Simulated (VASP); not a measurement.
# CoSi in VASP: single point with PBE

Aim: the single point of CoSi with PBE.

Program: VASP 6.6.1. These are calculated values, not measurements. Logs are shortened: lines on timing, memory, paths and dates and some standing lists are left out, and cuts for length are marked.

### Step 1. The cell of the first run

The typed cell holds 8 atoms: a = 4.431 Å, b = 4.431 Å, c = 4.431 Å, α = 90.00°, β = 90.00°, γ = 90.00°.

### Step 2. Single point, PBE

File INCAR:

```
SYSTEM = CoSi
PREC     = Accurate       ! precision mode
ENCUT    = 520            ! plane-wave cutoff, eV
EDIFF    = 1E-6           ! SCF threshold, eV
ISMEAR   = 0              ! smearing method
SIGMA    = 0.15           ! smearing width, eV
LREAL    = .False.        ! projectors in reciprocal space
LASPH    = .True.         ! aspherical terms in the spheres
NELM     = 80             ! most SCF steps
ALGO     = Normal         ! electronic algorithm
ISIF     = 2              ! what is computed and relaxed
LWAVE    = .False.        ! write WAVECAR
LCHARG   = .False.        ! write CHGCAR
GGA      = PE             ! functional
NBANDS   = 36             ! bands
```

File KPOINTS:

```
regular mesh
0
Gamma
  8 8 8
  0 0 0
```

File POSCAR:

```
CoSi
1.0
    4.4307357438     -0.0000062217     -0.0000507683
   -0.0000062217      4.4306857788      0.0000212632
   -0.0000507683      0.0000212632      4.4305894391
Co Si
4 4
Direct
    0.1449890064      0.1449965003      0.1449918495
    0.3550293056      0.8550081839      0.6449964080
    0.6449672070      0.3550024519      0.8550006025
    0.8550143876      0.6450034043      0.3550061552
    0.8431643837      0.8431431848      0.8431530065
    0.6568504097      0.1568535927      0.3431453953
    0.3431558606      0.6568497556      0.1568594874
    0.1568294394      0.3431429263      0.6568470958
```

Potentials or basis: VASP PAW PBE potentials, release 64 (Co, Si).

Command:

```bash
$ cat potpaw_PBE.64/Co/POTCAR potpaw_PBE.64/Si/POTCAR > POTCAR
$ mpirun -np 1 vasp_std > vasp.out
```

OUTCAR:

```text
SYSTEM = CoSi
   PREC = Accurate
   ENCUT = 520
   EDIFF = 1E-6
   ISMEAR = 0
   LREAL = .False.
   LASPH = .True.
   NELM = 80
   ISIF = 2
   GGA = PE

 ion  position               nearest neighbor table
   1  0.145  0.145  0.145-   5 2.32   8 2.33   6 2.33   7 2.33   8 2.43   7 2.43   6 2.43   3 2.72
                             4 2.72   2 2.72   2 2.72   4 2.72   3 2.72
   2  0.355  0.855  0.645-   6 2.32   7 2.33   5 2.33   8 2.33   7 2.43   5 2.43   8 2.43   3 2.72
                             3 2.72   4 2.72   1 2.72   1 2.72   4 2.72
   3  0.645  0.355  0.855-   7 2.32   6 2.33   8 2.33   5 2.33   6 2.43   8 2.43   5 2.43   2 2.72
                             2 2.72   1 2.72   4 2.72   4 2.72   1 2.72
   4  0.855  0.645  0.355-   8 2.32   5 2.33   7 2.33   6 2.33   5 2.43   7 2.43   6 2.43   1 2.72
                             2 2.72   1 2.72   3 2.72   2 2.72   3 2.72
   5  0.843  0.843  0.843-   1 2.32   4 2.33   2 2.33   3 2.33   4 2.43   2 2.43   3 2.43   8 2.74
                             8 2.74   7 2.74   6 2.74   6 2.74   7 2.74
   6  0.657  0.157  0.343-   2 2.32   3 2.33   1 2.33   4 2.33   3 2.43   4 2.43   1 2.43   8 2.74
                             7 2.74   7 2.74   5 2.74   5 2.74   8 2.74
   7  0.343  0.657  0.157-   3 2.32   2 2.33   4 2.33   1 2.33   2 2.43   4 2.43   1 2.43   6 2.74
                             5 2.74   8 2.74   6 2.74   8 2.74   5 2.74
   8  0.157  0.343  0.657-   4 2.32   1 2.33   3 2.33   2 2.33   1 2.43   3 2.43   2 2.43   6 2.74
                             5 2.74   5 2.74   7 2.74   7 2.74   6 2.74

  LATTYP: Found a simple monoclinic cell.
 ALAT       =     4.4306857789
 B/A-ratio  =     0.9999782563
 C/A-ratio  =     1.4142195506
 COS(beta)  =    -0.7071018012

  Lattice vectors:

 A1 = (  -0.0000062217,   4.4306857788,   0.0000212632)
 A2 = (   0.0000507683,  -0.0000212632,  -4.4305894391)
 A3 = (  -4.4307295221,  -4.4306795571,   0.0000295051)

Analysis of symmetry for initial positions (statically):
=====================================================================
 Subroutine PRICEL returns:
 Original cell was already a primitive cell.

 Routine SETGRP: Setting up the symmetry group for a
 simple monoclinic supercell.

 Subroutine GETGRP returns: Found  1 space group operations
 (whereof  1 operations were pure point group operations)
 out of a pool of  4 trial point group operations.

The static configuration has the point symmetry C_1 .

Analysis of symmetry for dynamics (positions and initial velocities):
=====================================================================
 Subroutine PRICEL returns:
 Original cell was already a primitive cell.

 Routine SETGRP: Setting up the symmetry group for a
 simple monoclinic supercell.

 Subroutine GETGRP returns: Found  1 space group operations
 (whereof  1 operations were pure point group operations)
 out of a pool of  4 trial point group operations.

The dynamic configuration has the point symmetry C_1 .

 Subroutine INISYM returns: Found  1 space group operations
 (whereof  1 operations are pure point group operations),
 and found     1 'primitive' translations

----------------------------------------------------------------------------------------

                                     Primitive cell

  volume of cell :      86.9778

  direct lattice vectors                    reciprocal lattice vectors
     4.430735744 -0.000006222 -0.000050768     0.225696150  0.000000317  0.000002586
    -0.000006222  4.430685779  0.000021263     0.000000317  0.225698695 -0.000001083
    -0.000050768  0.000021263  4.430589439     0.000002586 -0.000001083  0.225703603

  length of vectors
     4.430735744  4.430685779  4.430589439     0.225696150  0.225698695  0.225703603

  position of ions in fractional coordinates (direct lattice)
     0.144989006  0.144996500  0.144991850
     0.355029306  0.855008184  0.644996408
     0.644967207  0.355002452  0.855000602
     0.855014388  0.645003404  0.355006155
     0.843164384  0.843143185  0.843153007
     0.656850410  0.156853593  0.343145395
     0.343155861  0.656849756  0.156859487
     0.156829439  0.343142926  0.656847096

  ion indices of the primitive-cell ions
   primitive index   ion index
                 1           1
                 2           2
                 3           3
                 4           4
                 5           5
                 6           6
                 7           7
                 8           8

----------------------------------------------------------------------------------------

 KPOINTS: regular mesh

Automatic generation of k-mesh.
 Grid dimensions read from file:
 generate k-points for:    8    8    8

 Generating k-lattice:

  Cartesian coordinates                     Fractional coordinates (reciprocal lattice)
     0.028212019  0.000000040  0.000000323     0.125000000  0.000000000  0.000000000
     0.000000040  0.028212337 -0.000000135    -0.000000000  0.125000000  0.000000000
     0.000000323 -0.000000135  0.028212950     0.000000000 -0.000000000  0.125000000

  Length of vectors
     0.028212019  0.028212337  0.028212950

  Shift w.r.t. Gamma in fractional coordinates (k-lattice)
     0.000000000  0.000000000  0.000000000

 Subroutine IBZKPT returns following result:
 ===========================================

 Found    260 irreducible k-points:

 Following reciprocal coordinates:
            Coordinates               Weight
  0.000000  0.000000  0.000000      1.000000
  0.125000 -0.000000 -0.000000      2.000000
  0.250000 -0.000000 -0.000000      2.000000
  0.375000 -0.000000  0.000000      2.000000
  0.500000 -0.000000 -0.000000      1.000000
 -0.000000  0.125000  0.000000      2.000000
[... 16 lines left out ...]
  0.125000  0.375000  0.000000      2.000000
 -0.125000  0.375000  0.000000      2.000000
 [... further k-points ...]
   k-points           NKPTS =    260   k-points in BZ     NKDIM =    260   number of bands    NBANDS=     36
   number of dos      NEDOS =    301   number of ions     NIONS =      8
   total plane-waves  NPLWV =  46656
   dimension x,y,z NGX =    36 NGY =   36 NGZ =   36
   dimension x,y,z NGXF=    72 NGYF=   72 NGZF=   72
   ions per type =               4   4
   NGX,Y,Z   is equivalent  to a cutoff of  13.51, 13.51, 13.51 a.u.
   NGXF,Y,Z  is equivalent  to a cutoff of  27.02, 27.02, 27.02 a.u.
 SYSTEM =  CoSi
   PREC   = accura    normal or accurate (medium, high low for compatibility)
   ISTART =      0    job   : 0-new  1-cont  2-samecut
   ICHARG =      2    charge: 1-file 2-atom 10-const
   ISPIN  =      1    spin polarized calculation?
   LNONCOLLINEAR =      F non collinear calculations
   LSORBIT =      F    spin-orbit coupling
   LASPH  =      T    aspherical Exc in radial PAW
   ENCUT  =  520.0 eV  38.22 Ry    6.18 a.u.   8.24  8.24  8.24*2*pi/ulx,y,z
   NELM   =     80;   NELMIN=  2; NELMDL= -5     # of ELM steps
   EDIFF  = 0.1E-05   stopping-criterion for ELM
   LREAL  =      F    real-space projection
   EDIFFG = 0.1E-04   stopping-criterion for IOM
   NSW    =      0    number of steps for IOM
   IBRION =     -1    ionic relax: 0-MD 1-quasi-New 2-CG
   NFREE  =      0    steps in history (QN), initial steepest desc. (CG)
   ISIF   =      2    stress and relaxation
   ISYM   =      2    0-nonsym 1-usesym 2-fastsym
   POTIM  = 0.5000    time-step for ionic-motion
   TEBEG  =    0.0;   TEEND  =   0.0 temperature during run
   PSTRESS=    0.0 pullay stress
   NELECT =      52.0000    total number of electrons
   NUPDOWN=      -1.0000    fix difference up-down
   EMIN   =  10.00;   EMAX   =-10.00  energy-range for DOS
   EFERMI =   0.00;   METHOD = LEGACY
   ISMEAR =     0;   SIGMA  =   0.15  broadening in eV -4-tet -1-fermi 0-gaus
   EFERMI_NEDOS =   21; number of points for ismear=-14 and -15
   IALGO  =     38    algorithm
   IMIX   =      4    mixing-type and parameters
     AMIX     =   0.40;   BMIX     =  1.00
     AMIX_MAG =   1.60;   BMIX_MAG =  1.00
  volume/ion in A,a.u.               =      10.87        73.37
  Fermi-wavevector in a.u.,A,eV,Ry     =   1.379134  2.606186 25.878430  1.902011
  Thomas-Fermi vector in A             =   2.504132
   LORBIT       =      0    0 simple, 1 ext, 2 COOP (PROOUT), +10 PAW based schemes
   GGA     = PE    functional components
   LHFCALC =     F    Hartree Fock is set to
   AEXX    =    0.0000 exact exchange contribution
   IVDW    =     0    specifies the selected vdW correction
   LEPSILON=     F    determine dielectric tensor
   LRPA    =     F    only Hartree local field effects (RPA)
 non-spin polarized calculation
 Gauss-broadening in eV      SIGMA  =   0.15
  energy-cutoff  :      520.00
  volume of cell :       86.98
 maximum number of plane-waves:      2360
 NGX is ok and might be reduce to    36
   NGX = 17   NGY = 17   NGZ = 17

 number of electron      52.0000004 magnetization

 Free energy of the ion-electron system (eV)
  ---------------------------------------------------
  ext. energy  EPLUGINS =         0.00000000
  ---------------------------------------------------
  free energy    TOTEN  =       -54.75612696 eV

  energy without entropy =      -54.73814171  energy(sigma->0) =      -54.74713434

 E-fermi :  12.1478     XC(G=0): -12.8675

 val. band max:       12.1044645427   @ k =   0.5000   0.3750   0.5000
 cond. band min:      12.2427608179   @ k =  -0.3750   0.3750  -0.3750
 fundamental gap:      0.1382962751
 Fermi energy:        12.1478055489

 k-point     1 :       0.0000    0.0000    0.0000
  band No.  band energies     occupation
      1      -1.5633      2.00000
      2       3.9311      2.00000
      3       3.9312      2.00000
      4       3.9313      2.00000
      5       6.6316      2.00000
      6       6.6318      2.00000
[... 28 lines left out ...]
     35      15.6801      0.00000
     36      16.9729      0.00000

 k-point     2 :       0.1250   -0.0000   -0.0000
  band No.  band energies     occupation
      1      -1.4469      2.00000
      2       3.1377      2.00000
      3       4.0057      2.00000
      4       4.5020      2.00000
      5       6.1977      2.00000
      6       6.7015      2.00000
[... 28 lines left out ...]
     35      16.0967      0.00000
     36      17.4060      0.00000

 k-point     3 :       0.2500   -0.0000   -0.0000
  band No.  band energies     occupation
      1      -1.1013      2.00000
      2       2.1562      2.00000
      3       4.2229      2.00000
      4       4.9557      2.00000
      5       6.0000      2.00000
      6       6.8545      2.00000
[... 28 lines left out ...]
     35      16.7923      0.00000
     36      17.4864      0.00000
[... 742 lines left out ...]
 k-point    23 :       0.1250    0.3750    0.0000
  band No.  band energies     occupation
      1      -0.4265      2.00000
      2       1.2361      2.00000
      3       4.1455      2.00000
      4       5.0856      2.00000
      5       6.0547      2.00000
      6       6.4172      2.00000
[... 28 lines left out ...]
     35      16.4853      0.00000
     36      17.8572      0.00000

 k-point    24 :      -0.1250    0.3750    0.0000
  band No.  band energies     occupation
      1      -0.4265      2.00000
      2       1.2361      2.00000
      3       4.1455      2.00000
      4       5.0855      2.00000
      5       6.0547      2.00000
      6       6.4172      2.00000
[... 28 lines left out ...]
     35      16.4854      0.00000
     36      17.8572      0.00000

 [... further k-points ...]

------------------------ aborting loop because EDIFF is reached ----------------------------------------

  FORCE on cell =-STRESS in cart. coord.  units (eV):
  Direction    XX          YY          ZZ          XY          YZ          ZX
  --------------------------------------------------------------------------------------
  -------------------------------------------------------------------------------------
  Total       -0.0245270     -0.0232803     -0.0207336      0.0001611     -0.0006865      0.0016677
  in kB       -0.4517997     -0.4288348     -0.3819243      0.0029668     -0.0126465      0.0307200
  external PRESSURE =      -0.4208529 kB  Pullay stress =       0.0000000 kB

 VOLUME and BASIS-vectors are now :
 -----------------------------------------------------------------------------
  energy-cutoff  :      520.00
  volume of cell :       86.98
      direct lattice vectors                 reciprocal lattice vectors
     4.430735744 -0.000006222 -0.000050768     0.225696150  0.000000317  0.000002586
    -0.000006222  4.430685779  0.000021263     0.000000317  0.225698695 -0.000001083
    -0.000050768  0.000021263  4.430589439     0.000002586 -0.000001083  0.225703603

 POSITION                                       TOTAL-FORCE (eV/Angst)
 -----------------------------------------------------------------------------------
      0.64240      0.64244      0.64240         0.001183      0.001325      0.001677
      1.57300      3.78828      2.85771        -0.002495     -0.001431      0.001125
      2.85763      1.57292      3.78813         0.002808     -0.000999     -0.000914
      3.78832      2.85781      1.57286        -0.001580      0.000797     -0.001599
      3.73579      3.73572      3.73564         0.001664      0.001911      0.002097
      2.91031      0.69497      1.52031        -0.001781     -0.001760      0.001844
      1.52042      2.91030      0.69498         0.001801     -0.001985     -0.002276
      0.69483      1.52037      2.91022        -0.001600      0.002141     -0.001954
 -----------------------------------------------------------------------------------
    total drift:                                0.000019      0.000098     -0.000070

  FREE ENERGIE OF THE ION-ELECTRON SYSTEM (eV)
  ---------------------------------------------------
  free  energy   TOTEN  =       -54.7561269611 eV

  energy  without entropy=      -54.7381417126  energy(sigma->0) =      -54.74713434
```

Wall time 21 min (1 thread of Intel Xeon 8259CL, shared host); peak memory 0.67 GiB.

What came out:

| Quantity | Value |
| --- | --- |
| Free energy | -54.7561 eV |
| Pressure | 0.0 GPa |
| Largest force | 0.004 eV/Å |
| Band gap on the k mesh | zero (bands 26 and 27 overlap by 0.21 eV) |

Forces on the atoms (eV/Å):
```
Co   0.001  0.001  0.002
Co  -0.002 -0.001  0.001
Co   0.003 -0.001 -0.001
Co  -0.002  0.001 -0.002
Si   0.002  0.002  0.002
Si  -0.002 -0.002  0.002
Si   0.002 -0.002 -0.002
Si  -0.002  0.002 -0.002
```

Levels at points of the mesh, in eV from the Fermi level:
```tsv
k point	band 23	band 24	band 25	band 26	band 27	band 28	band 29	band 30
(0.00, 0.00, 0.00)	-0.82	-0.82	-0.05	-0.05	-0.05	2.45	2.45	2.45
(0.50, 0.00, 0.00)	-0.69	-0.69	-0.52	-0.52	0.96	0.96	1.45	1.45
(0.00, 0.50, 0.00)	-0.69	-0.69	-0.52	-0.52	0.96	0.96	1.45	1.45
(0.50, 0.50, 0.00)	-1.04	-1.04	-0.08	-0.07	0.55	0.55	1.96	1.96
(0.00, 0.00, 0.50)	-0.69	-0.69	-0.52	-0.52	0.96	0.96	1.45	1.45
(0.50, 0.00, 0.50)	-1.04	-1.04	-0.08	-0.07	0.55	0.55	1.96	1.96
(0.00, 0.50, 0.50)	-1.04	-1.04	-0.08	-0.07	0.55	0.55	1.96	1.96
(0.50, 0.50, 0.50)	-1.26	-1.26	-0.26	-0.26	-0.26	-0.26	5.37	5.37
```

Caveat: the run has no spin polarisation.

The gap in the log of VASP goes by the Fermi energy; the results here count the filled bands.